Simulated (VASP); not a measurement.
YN, 4 atoms in the cell. The structure is hexagonal, space group P6_3/mmc (No. 194). Conventional cell: a = 3.963 Å, b = 3.963 Å, c = 4.941 Å, α = 90.00°, β = 90.00°, γ = 120.00°. Y (site symmetry -6m2) has 5 N at 2.29 to 2.47 Å within 3.0 Å. Within 3.0 Å of N (site symmetry -6m2) lie 5 Y at 2.29 to 2.47 Å.  This cell differs from its parent crystal: epitaxial xy strain -1.4%.

```yaml
Program: VASP 6.6.1
Task: single point
Functional: PBE
Potentials_or_basis: VASP PAW PBE potentials, release 64 (Y_sv, N)
Cutoff: 520 eV
k_mesh: 12 × 12 × 6
Occupations: fermi-dirac, width 0.02 eV
Spin: no spin polarisation
Dipole_correction: no
Further_INCAR_settings: ALGO = Fast; EDIFF = 1e-07; NBANDS = 24
```

Potentials or basis: VASP PAW PBE potentials, release 64 (Y_sv, N).

Run with:

```sh
$ cat potpaw_PBE.64/Y_sv/POTCAR potpaw_PBE.64/N/POTCAR > POTCAR
$ mpirun -np 1 vasp_std > vasp.out
```

Hardware: 1 thread of AMD EPYC 9R45 96-Core Processor (Zen 5), with other jobs on the host.

Task: Estimate the wall time of this run.

Result: Run time: 2.7 min on 1 thread of AMD EPYC 9R45 96-Core Processor (Zen 5), with other jobs on the host, peak memory 0.25 GiB. Counts: scf iterations 31, k points 76.
